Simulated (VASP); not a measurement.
Set up this calculation in VASP 6.6.1, as the native input.

| Property | Result |
| --- | --- |
| Task | single point |
| Functional | PBEsol |
| Dispersion | D3(BJ) |
| Potentials or basis | VASP PAW PBE potentials, release 64 (Hf_pv, S) |
| Cutoff | 520 eV |
| k mesh | 12 × 12 × 4 |
| Occupations | gaussian, width 0.1 eV |
| Spin | no spin polarisation |
| Dipole correction | no |
| Further INCAR settings | ALGO = Fast; EDIFF = 1e-06; NBANDS = 35 |

The structure of Hf2S lies in POSCAR:

```
Hf2S
1.0
    3.3069954655      0.0000000000      0.0000000000
   -1.6534977327      2.8639420833      0.0000000000
    0.0000000000      0.0000000000     11.5965308055
Hf S
4 2
Direct
    0.6666666667      0.3333333333      0.8989175883
    0.3333333333      0.6666666667      0.3989175883
    0.6666666667      0.3333333333      0.6010824117
    0.3333333333      0.6666666667      0.1010824117
    0.0000000000      0.0000000000      0.7500000000
    0.0000000000      0.0000000000      0.2500000000
```

One way to write it, as run:

INCAR

```
PREC = Accurate
ENCUT = 520
EDIFF = 1E-6
ISMEAR = 0
SIGMA = 0.1
LREAL = F
LASPH = T
NELM = 100
ALGO = Fast
ISIF = 2
LWAVE = F
LCHARG = F
GGA = PS
IVDW = 12
NBANDS = 35
```

KPOINTS

```
Automatic mesh
0
Gamma
  12 12 4
```

Potentials or basis: VASP PAW PBE potentials, release 64 (Hf_pv, S).

Launch:

```console
$ cat potpaw_PBE.64/Hf_pv/POTCAR potpaw_PBE.64/S/POTCAR > POTCAR
$ mpirun -np 1 vasp_std > vasp.out
```

It gave:

```
Pressure                   : -0.4 GPa
Largest force              : 0.007 eV/Å
Band gap on the k mesh     : zero (bands 26 and 27 overlap by 1.04 eV)
Dispersion energy per atom : -0.497 eV
```

Caveat: the PAW data sets were made with another functional, which shifts forces and pressure a little; spin-orbit coupling is left out, which moves the levels of the heavy elements.

It took 4.3 min on 1 thread of Oxide Virtual Turin-like Processor (shared host), peak memory 0.33 GiB.
